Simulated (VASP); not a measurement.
# Ge (P6/mmm) in VASP: single point with r2SCAN

Aim: the single point of Ge with r2SCAN.

Everything below comes from runs of VASP 6.6.1. Logs are shortened: lines on timing, memory, paths and dates and some standing lists are left out, and cuts for length are marked.

**1. The cell of the first run**

The structure is hexagonal, space group P6/mmm (No. 191). Conventional cell: a = 4.760 Å, b = 4.760 Å, c = 2.860 Å, α = 90.00°, β = 90.00°, γ = 120.00°. Within 3.8 Å of Ge (site symmetry 6/mmm) lie 14 Ge at 2.86 to 3.10 Å. Ge (site symmetry -6m2) has 11 Ge at 2.75 to 3.10 Å within 3.6 Å.

This isn't the form of Ge at room conditions, which is diamond.

**2. Single point, r2SCAN**

Contents of POSCAR:

```
Ge
1.0
    4.7603080703      0.0000000000      0.0000000000
   -2.3801540352      4.1225477187      0.0000000000
    0.0000000000      0.0000000000      2.8599485635
Ge
3
Direct
    0.0000000000      0.0000000000      0.0000000000
    0.3333333333      0.6666666667      0.5000000000
    0.6666666667      0.3333333333      0.5000000000
```

Contents of INCAR.step1:

```
SYSTEM = Ge
ALGO = Normal
EDIFF = 1E-4
ENCUT = 520
GGA = PE
ISMEAR = 0
LASPH = .TRUE.
LCHARG = .FALSE.
LREAL = .FALSE.
LWAVE = .TRUE.
NBANDS = 28
NELM = 80
PREC = Accurate
SIGMA = 0.1
```

Contents of INCAR.step2:

```
SYSTEM = Ge
ALGO = Normal
EDIFF = 1E-6
ENCUT = 520
ISIF = 2
ISMEAR = 0
ISTART = 1
LASPH = .TRUE.
LCHARG = .FALSE.
LMIXTAU = .TRUE.
LREAL = .FALSE.
LWAVE = .FALSE.
METAGGA = R2SCAN
NBANDS = 28
NELM = 80
PREC = Accurate
SIGMA = 0.1
```

Contents of KPOINTS:

```
k-points
0
G
  12 12 14
  0 0 0
```

Potentials or basis: VASP PAW PBE potentials, release 64 (Ge_d).

Run with:

```bash
cat potpaw_PBE.64/Ge_d/POTCAR > POTCAR
cp INCAR.step1 INCAR
mpirun -np 1 vasp_std > vasp.out
cp INCAR.step2 INCAR
mpirun -np 1 vasp_std > vasp.out
```

OUTCAR:

```text
SYSTEM = Ge
   EDIFF = 1E-6
   ENCUT = 520
   ISIF = 2
   ISMEAR = 0
   ISTART = 1
   LASPH = .TRUE.
   LREAL = .FALSE.
   METAGGA = R2SCAN
   NELM = 80
   PREC = Accurate

 ion  position               nearest neighbor table
   1  0.000  0.000  0.000-
   2  0.333  0.667  0.500-   3 2.75   3 2.75   3 2.75
   3  0.667  0.333  0.500-   2 2.75   2 2.75   2 2.75

  LATTYP: Found a hexagonal cell.
 ALAT       =     4.7603080703
 C/A-ratio  =     0.6007906466

  Lattice vectors:

 A1 = (   4.7603080703,   0.0000000000,   0.0000000000)
 A2 = (  -2.3801540352,   4.1225477187,   0.0000000000)
 A3 = (   0.0000000000,   0.0000000000,   2.8599485635)

Analysis of symmetry for initial positions (statically):
=====================================================================
 Subroutine PRICEL returns:
 Original cell was already a primitive cell.

 Routine SETGRP: Setting up the symmetry group for a
 hexagonal supercell.

 Subroutine GETGRP returns: Found 24 space group operations
 (whereof 24 operations were pure point group operations)
 out of a pool of 24 trial point group operations.

The static configuration has the point symmetry D_6h.

Analysis of symmetry for dynamics (positions and initial velocities):
=====================================================================
 Subroutine PRICEL returns:
 Original cell was already a primitive cell.

 Routine SETGRP: Setting up the symmetry group for a
 hexagonal supercell.

 Subroutine GETGRP returns: Found 24 space group operations
 (whereof 24 operations were pure point group operations)
 out of a pool of 24 trial point group operations.

The dynamic configuration has the point symmetry D_6h.

 Subroutine INISYM returns: Found 24 space group operations
 (whereof 24 operations are pure point group operations),
 and found     1 'primitive' translations

----------------------------------------------------------------------------------------

                                     Primitive cell

  volume of cell :      56.1253

  direct lattice vectors                    reciprocal lattice vectors
     4.760308070  0.000000000  0.000000000     0.210070438  0.121284224  0.000000000
    -2.380154035  4.122547719  0.000000000     0.000000000  0.242568448  0.000000000
     0.000000000  0.000000000  2.859948564     0.000000000  0.000000000  0.349656638

  length of vectors
     4.760308070  4.760308070  2.859948564     0.242568448  0.242568448  0.349656638

  position of ions in fractional coordinates (direct lattice)
     0.000000000  0.000000000  0.000000000
     0.333333333  0.666666667  0.500000000
     0.666666667  0.333333333  0.500000000

  ion indices of the primitive-cell ions
   primitive index   ion index
                 1           1
                 2           2
                 3           3

----------------------------------------------------------------------------------------

 KPOINTS: k-points

Automatic generation of k-mesh.
 Grid dimensions read from file:
 generate k-points for:   12   12   14

 Generating k-lattice:

  Cartesian coordinates                     Fractional coordinates (reciprocal lattice)
     0.017505870  0.010107019  0.000000000     0.083333333  0.000000000  0.000000000
     0.000000000  0.020214037  0.000000000     0.000000000  0.083333333  0.000000000
     0.000000000  0.000000000  0.024975474     0.000000000  0.000000000  0.071428571

  Length of vectors
     0.020214037  0.020214037  0.024975474

  Shift w.r.t. Gamma in fractional coordinates (k-lattice)
     0.000000000  0.000000000  0.000000000

 Subroutine IBZKPT returns following result:
 ===========================================

 Found    152 irreducible k-points:

 Following reciprocal coordinates:
            Coordinates               Weight
  0.000000  0.000000  0.000000      1.000000
  0.083333  0.000000  0.000000      6.000000
  0.166667  0.000000  0.000000      6.000000
  0.250000  0.000000  0.000000      6.000000
  0.333333 -0.000000  0.000000      6.000000
  0.416667  0.000000  0.000000      6.000000
[... 16 lines left out ...]
  0.250000  0.000000  0.071429     12.000000
  0.333333 -0.000000  0.071429     12.000000
 [... further k-points ...]
   k-points           NKPTS =    152   k-points in BZ     NKDIM =    152   number of bands    NBANDS=     28
   number of dos      NEDOS =    301   number of ions     NIONS =      3
   total plane-waves  NPLWV =  31104
   dimension x,y,z NGX =    36 NGY =   36 NGZ =   24
   dimension x,y,z NGXF=    72 NGYF=   72 NGZF=   48
   ions per type =               3
   NGX,Y,Z   is equivalent  to a cutoff of  12.57, 12.57, 13.95 a.u.
   NGXF,Y,Z  is equivalent  to a cutoff of  25.14, 25.14, 27.90 a.u.
 SYSTEM =  Ge
   PREC   = accura    normal or accurate (medium, high low for compatibility)
   ISTART =      1    job   : 0-new  1-cont  2-samecut
   ICHARG =      0    charge: 1-file 2-atom 10-const
   ISPIN  =      1    spin polarized calculation?
   LNONCOLLINEAR =      F non collinear calculations
   LSORBIT =      F    spin-orbit coupling
   LASPH  =      T    aspherical Exc in radial PAW
   ENCUT  =  520.0 eV  38.22 Ry    6.18 a.u.   8.85  8.85  5.32*2*pi/ulx,y,z
   NELM   =     80;   NELMIN=  2; NELMDL=  0     # of ELM steps
   EDIFF  = 0.1E-05   stopping-criterion for ELM
   LREAL  =      F    real-space projection
   EDIFFG = 0.1E-04   stopping-criterion for IOM
   NSW    =      0    number of steps for IOM
   IBRION =     -1    ionic relax: 0-MD 1-quasi-New 2-CG
   NFREE  =      0    steps in history (QN), initial steepest desc. (CG)
   ISIF   =      2    stress and relaxation
   ISYM   =      2    0-nonsym 1-usesym 2-fastsym
   POTIM  = 0.5000    time-step for ionic-motion
   TEBEG  =    0.0;   TEEND  =   0.0 temperature during run
   PSTRESS=    0.0 pullay stress
   NELECT =      42.0000    total number of electrons
   NUPDOWN=      -1.0000    fix difference up-down
   EMIN   =  10.00;   EMAX   =-10.00  energy-range for DOS
   EFERMI =   0.00;   METHOD = LEGACY
   ISMEAR =     0;   SIGMA  =   0.10  broadening in eV -4-tet -1-fermi 0-gaus
   EFERMI_NEDOS =   21; number of points for ismear=-14 and -15
   IALGO  =     38    algorithm
   IMIX   =      4    mixing-type and parameters
     AMIX     =   0.40;   BMIX     =  1.00
     AMIX_MAG =   1.60;   BMIX_MAG =  1.00
  volume/ion in A,a.u.               =      18.71       126.25
  Fermi-wavevector in a.u.,A,eV,Ry     =   1.486295  2.808690 30.056249  2.209072
  Thomas-Fermi vector in A             =   2.599599
   LORBIT       =      0    0 simple, 1 ext, 2 COOP (PROOUT), +10 PAW based schemes
   METAGGA = R2SCAN    functional components
   LHFCALC =     F    Hartree Fock is set to
   AEXX    =    0.0000 exact exchange contribution
   IVDW    =     0    specifies the selected vdW correction
   LEPSILON=     F    determine dielectric tensor
   LRPA    =     F    only Hartree local field effects (RPA)
 non-spin polarized calculation
 Gauss-broadening in eV      SIGMA  =   0.10
  energy-cutoff  :      520.00
  volume of cell :       56.13
 maximum number of plane-waves:      1533
 NGX is ok and might be reduce to    36
   NGX = 17   NGY = 17   NGZ = 11

 number of electron      42.0000026 magnetization

 Free energy of the ion-electron system (eV)
  ---------------------------------------------------
  ext. energy  EPLUGINS =         0.00000000
  ---------------------------------------------------
  free energy    TOTEN  =       -39.94919108 eV

  energy without entropy =      -39.94314842  energy(sigma->0) =      -39.94616975

 E-fermi :   6.8043     XC(G=0): -12.4908

 val. band max:        6.7936535789   @ k =   0.0000   0.0000   0.4286
 cond. band min:       6.8245624550   @ k =   0.1667   0.0833   0.3571
 fundamental gap:      0.0309088760
 Fermi energy:         6.8043330984

 k-point     1 :       0.0000    0.0000    0.0000
  band No.  band energies     occupation
      1     -18.9326      2.00000
      2     -18.8846      2.00000
      3     -18.8846      2.00000
      4     -18.8372      2.00000
      5     -18.8371      2.00000
      6     -18.7184      2.00000
[... 20 lines left out ...]
     27      16.7648      0.00000
     28      16.9206      0.00000

 k-point     2 :       0.0833    0.0000    0.0000
  band No.  band energies     occupation
      1     -18.9325      2.00000
      2     -18.8848      2.00000
      3     -18.8848      2.00000
      4     -18.8373      2.00000
      5     -18.8371      2.00000
      6     -18.7180      2.00000
[... 20 lines left out ...]
     27      16.6349      0.00000
     28      16.7923      0.00000

 k-point     3 :       0.1667    0.0000    0.0000
  band No.  band energies     occupation
      1     -18.9321      2.00000
      2     -18.8854      2.00000
      3     -18.8853      2.00000
      4     -18.8375      2.00000
      5     -18.8369      2.00000
      6     -18.7169      2.00000
[... 20 lines left out ...]
     27      16.2182      0.00000
     28      16.5119      0.00000

 k-point     4 :       0.2500    0.0000    0.0000
  band No.  band energies     occupation
      1     -18.9315      2.00000
      2     -18.8864      2.00000
      3     -18.8859      2.00000
      4     -18.8379      2.00000
      5     -18.8366      2.00000
      6     -18.7150      2.00000
[... 578 lines left out ...]
     27      15.5895      0.00000
     28      16.8971      0.00000

 k-point    23 :       0.2500    0.0000    0.0714
  band No.  band energies     occupation
      1     -18.9246      2.00000
      2     -18.8862      2.00000
      3     -18.8858      2.00000
      4     -18.8409      2.00000
      5     -18.8396      2.00000
      6     -18.7086      2.00000
[... 20 lines left out ...]
     27      15.2921      0.00000
     28      17.1757      0.00000

 k-point    24 :       0.3333   -0.0000    0.0714
  band No.  band energies     occupation
      1     -18.9241      2.00000
      2     -18.8874      2.00000
      3     -18.8863      2.00000
      4     -18.8412      2.00000
      5     -18.8392      2.00000
      6     -18.7060      2.00000
[... 20 lines left out ...]
     27      15.0537      0.00000
     28      17.5318      0.00000

 [... further k-points ...]

------------------------ aborting loop because EDIFF is reached ----------------------------------------

  FORCE on cell =-STRESS in cart. coord.  units (eV):
  Direction    XX          YY          ZZ          XY          YZ          ZX
  --------------------------------------------------------------------------------------
  -------------------------------------------------------------------------------------
  Total       -0.0617727     -0.0617727     -0.0658704      0.0000000      0.0000000     -0.0000000
  in kB       -1.7633894     -1.7633894     -1.8803640      0.0000000      0.0000000     -0.0000000
  external PRESSURE =      -1.8023809 kB  Pullay stress =       0.0000000 kB

 VOLUME and BASIS-vectors are now :
 -----------------------------------------------------------------------------
  energy-cutoff  :      520.00
  volume of cell :       56.13
      direct lattice vectors                 reciprocal lattice vectors
     4.760308070  0.000000000  0.000000000     0.210070438  0.121284224  0.000000000
    -2.380154035  4.122547719  0.000000000     0.000000000  0.242568448  0.000000000
     0.000000000  0.000000000  2.859948564     0.000000000  0.000000000  0.349656638

 POSITION                                       TOTAL-FORCE (eV/Angst)
 -----------------------------------------------------------------------------------
      0.00000      0.00000      0.00000        -0.000000      0.000000      0.000000
     -0.00000      2.74837      1.42997        -0.000000     -0.000000     -0.000000
      2.38015      1.37418      1.42997         0.000000      0.000000      0.000000
 -----------------------------------------------------------------------------------
    total drift:                                0.000000      0.000000     -0.000000

  FREE ENERGIE OF THE ION-ELECTRON SYSTEM (eV)
  ---------------------------------------------------
  free  energy   TOTEN  =       -39.9491910819 eV

  energy  without entropy=      -39.9431484207  energy(sigma->0) =      -39.94616975
```

It took 4.2 min on 1 thread of Intel Xeon 6975P-C (Granite Rapids), shared host; peak memory 0.3 GiB.

What came out:

```yaml
Free_energy: -39.9492 eV
Pressure: -0.2 GPa
Band_gap_on_the_k_mesh: zero (bands 21 and 22 overlap by 5.63 eV)
```

Caveat: the PAW data sets were made with another functional, which shifts forces and pressure a little.

The gap in the log of VASP goes by the Fermi energy; the results here count the filled bands.